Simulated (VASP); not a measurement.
Set up this calculation in VASP 6.6.1, as the native input.

```yaml
Task: relaxation of cell and atoms
Functional: PBE
Potentials_or_basis: VASP PAW PBE potentials, release 64 (Pb_d, H)
Cutoff: 600 eV
k_mesh: 15 × 15 × 8
Occupations: gaussian, width 0.1 eV
Spin: no spin polarisation
Dipole_correction: no
Further_INCAR_settings: ALGO = Normal; EDIFF = 1e-06; IBRION = 2; EDIFFG = -0.01; NSW = 80; ISIF = 3
```

The structure of HPb2 lies in POSCAR:

```
HPb2
1.0
    3.6763402451      0.0000000000      0.0000000000
   -1.8381701226      3.1838040452      0.0000000000
    0.0000000000      0.0000000000      5.7993348182
Pb H
2 1
Direct
    0.3333333333      0.6666666667      0.2506721972
    0.6666666667      0.3333333333      0.7493278028
    0.0000000000      0.0000000000      0.0000000000
```

The input as run:

INCAR

```
SYSTEM = HPb2
ALGO     = Normal         ! electronic algorithm
EDIFF    = 1E-6           ! SCF threshold, eV
EDIFFG   = -0.01          ! ionic threshold
ENCUT    = 600            ! plane-wave cutoff, eV
GGA      = PE             ! functional
IBRION   = 2              ! ionic algorithm
ISIF     = 3              ! what is computed and relaxed
ISMEAR   = 0              ! smearing method
LASPH    = .TRUE.         ! aspherical terms in the spheres
LCHARG   = .FALSE.        ! write CHGCAR
LREAL    = .FALSE.        ! projectors in reciprocal space
LWAVE    = .FALSE.        ! write WAVECAR
NELM     = 80             ! most SCF steps
NSW      = 80             ! ionic steps
PREC     = Accurate       ! precision mode
SIGMA    = 0.1            ! smearing width, eV
```

KPOINTS

```
k-points
0
G
  15 15 8
  0 0 0
```

Potentials or basis: VASP PAW PBE potentials, release 64 (Pb_d, H).

Run with:

```bash
$ cat potpaw_PBE.64/Pb_d/POTCAR potpaw_PBE.64/H/POTCAR > POTCAR
$ mpirun -np 1 vasp_std > vasp.out
```

Results of the run:

```
Relaxed volume                        : 22.50 Å³/atom
Relaxed cell                          : a = 3.655 Å, b = 3.655 Å, c = 5.834 Å, α = 90.00°, β = 90.00°, γ = 120.00°
Space group after relaxing (to 0.1 Å) : P-3m1 (No. 164)
Energy gained by relaxing             : 0.3 meV/atom
Ionic steps                           : 9
Pressure after relaxing               : 0.0 GPa
Band gap on the k mesh                : zero (an odd number of electrons rules out a gap without spin polarisation)
```

Caveat: spin-orbit coupling is left out, which moves the levels of the heavy elements.

Run time: 16 min on 1 thread of Intel(R) Xeon(R) Platinum 8259CL CPU @ 2.50GHz (Skylake/Cascade Lake), with other jobs on the host, peak memory 0.41 GiB.
